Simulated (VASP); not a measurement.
Input of a VASP 6.6.1 run:

INCAR

```
PREC = Accurate ; ENCUT = 520
EDIFF = 1E-6 ; ISMEAR = -1
SIGMA = 0.01 ; LREAL = Auto
LASPH = T ; NELM = 120
ALGO = Normal ; ISIF = 2
LWAVE = F ; LCHARG = T
GGA = PE ; LELF = T
LVHAR = T ; NBANDS = 88
NELECT = 132.0 ; GGA_COMPAT = F
```

File KPOINTS:

```
regular mesh
0
Gamma
  1 1 1
```

POSCAR

```
NaAl15HN16
1.0
    6.2595139128      0.0000000578      0.0000000000
   -3.1297570064      5.4208980350      0.0000000000
    0.0000000000      0.0000000000     10.0348065929
Al Na N H
15 1 16 1
Direct
    0.3300013866      0.1732531174      0.2380130847
    0.3343996234      0.1694059211      0.7544682452
    0.1622957826      0.3396657255      0.9987554404
    0.3384726490      0.6772769698      0.2445174903
    0.1626450166      0.8284440138      0.5070252468
    0.3366779511      0.6753292766      0.7538238991
    0.1620943286      0.8359450246      0.9997754206
    0.8237416324      0.1635716344      0.2442884032
    0.6758515642      0.3417149924      0.5070320808
    0.8285770588      0.1672238024      0.7545466921
    0.6658437183      0.3401166108      1.0001743068
    0.8341435132      0.6687089544      0.2485192010
    0.6759796897      0.8282176401      0.5074384570
    0.8338016417      0.6697397941      0.7543854906
    0.6666400706      0.8354721636      0.9997937561
    0.1681578998      0.3325017744      0.4924273161
    0.3561946808      0.1481230252      0.4268811152
    0.1623147869      0.3388880800      0.1933525365
    0.3288040286      0.1723955092      0.9441800817
    0.1664354832      0.3375913761      0.7129823226
    0.3688051492      0.7204259739      0.4327679127
    0.1662679670      0.8364294318      0.1873131450
    0.3315536156      0.6741640947      0.9430094849
    0.1680718320      0.8371521683      0.6930579326
    0.7805358361      0.1334654877      0.4319047553
    0.6661141784      0.3372056146      0.1875217090
    0.8273206588      0.1705299105      0.9437155859
    0.6670972208      0.3357641136      0.6930650511
    0.8388136781      0.6655770483      0.4406793227
    0.6694562809      0.8318651665      0.1868081599
    0.8309510143      0.6711212924      0.9404427726
    0.6693525815      0.8346438654      0.6944591802
    0.4488837439      0.0577057663      0.3954589573
```

Potentials or basis: VASP PAW PBE potentials, release 64 (Al, Na_pv, N, H).

The run is started by

```sh
$ cat potpaw_PBE.64/Al/POTCAR potpaw_PBE.64/Na_pv/POTCAR potpaw_PBE.64/N/POTCAR potpaw_PBE.64/H/POTCAR > POTCAR
$ mpirun -np 1 vasp_gam > vasp.out
```

Predict the largest force.

1.318 eV/Å.

Forces on the atoms (eV/Å):
```
Al   0.069 -0.108 -0.723
Al  -0.435  0.259 -0.291
Al  -0.009  0.007 -0.767
Al  -0.064 -0.145 -0.670
Al  -0.038  0.025 -0.110
Al   0.059 -0.716 -0.280
Al   0.090  0.204 -0.585
Al   0.153  0.091 -0.696
Al  -0.071  0.011 -0.094
Al   0.637  0.289 -0.325
Al  -0.159 -0.161 -0.635
Al   0.183 -0.067 -0.709
Al   0.053 -0.104  0.047
Al   0.121 -0.060 -0.434
Al  -0.298  0.139 -0.656
Na  -0.081  0.053 -0.079
N    0.903 -0.526 -0.332
N   -0.146  0.101  0.546
N    0.294 -0.113  0.698
N   -0.090  0.037  1.315
N   -0.308  0.026  0.109
N   -0.167  0.178  0.591
N    0.193  0.030  0.656
N   -0.080  0.088  0.152
N   -0.139  0.302  0.091
N   -0.226  0.040  0.560
N    0.105 -0.162  0.619
N   -0.137  0.008  0.159
N    0.127 -0.061  0.708
N   -0.152  0.114  0.493
N    0.224 -0.121  0.435
N   -0.122  0.083  0.111
H   -0.488  0.260  0.099
```

Caveat: the k points lie up to 1.16 Å⁻¹ apart, too coarse for converged energies, forces and pressures; the cell carries a net charge on a neutralising background, which shifts energy and pressure.

The PBE single point behind this (33 atoms in its input) needed 2 min on one MPI rank of Intel Xeon (Emerald Rapids). The host was shared, so the time is rough.
